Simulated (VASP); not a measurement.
Set up this calculation in VASP 6.6.1, as the native input.

```
Task                   : single point
Functional             : PBE
Potentials or basis    : VASP PAW PBE potentials, release 64 (V_sv, Re, F)
Cutoff                 : 520 eV
k mesh                 : 10 × 10 × 10
Occupations            : gaussian, width 0.1 eV
Spin                   : no spin polarisation
Dipole correction      : no
Further INCAR settings : ALGO = Normal; EDIFF = 1e-07; NBANDS = 28
```

The structure of VRe3F lies in POSCAR:

```
VRe3F
1.0
    4.1475613590      0.0000000000      0.0000000000
    0.0000000000      4.1475613590      0.0000000000
    0.0000000000      0.0000000000      4.1475613590
V Re F
1 3 1
Direct
    0.5000000000      0.5000000000      0.5000000000
    0.0000000000      0.5000000000      0.0000000000
    0.5000000000      0.0000000000      0.0000000000
    0.0000000000      0.0000000000      0.5000000000
    0.0000000000      0.0000000000      0.0000000000
```

These files were run (other wordings do the same):

INCAR

```
ALGO = Normal
EDIFF = 1E-7
ENCUT = 520
GGA = PE
ISIF = 2
ISMEAR = 0
LASPH = True
LCHARG = False
LREAL = False
LWAVE = False
NBANDS = 28
NELM = 100
PREC = Accurate
SIGMA = 0.1
```

KPOINTS

```
k-points
0
Gamma
  10 10 10
```

Potentials or basis: VASP PAW PBE potentials, release 64 (V_sv, Re, F).

Launch:

```console
$ cat potpaw_PBE.64/V_sv/POTCAR potpaw_PBE.64/Re/POTCAR potpaw_PBE.64/F/POTCAR > POTCAR
$ mpirun -np 1 vasp_std > vasp.out
```

Results of the run:

The pressure is 1.1 GPa.

Caveat: an odd number of electrons without spin polarisation forces a metal; a magnetic or distorted state may lie lower; the run has no spin polarisation.

Run time: 110 s on 1 thread of Intel(R) Xeon(R) Platinum 8259CL CPU @ 2.50GHz (Skylake/Cascade Lake) (shared host), peak memory 0.25 GiB.
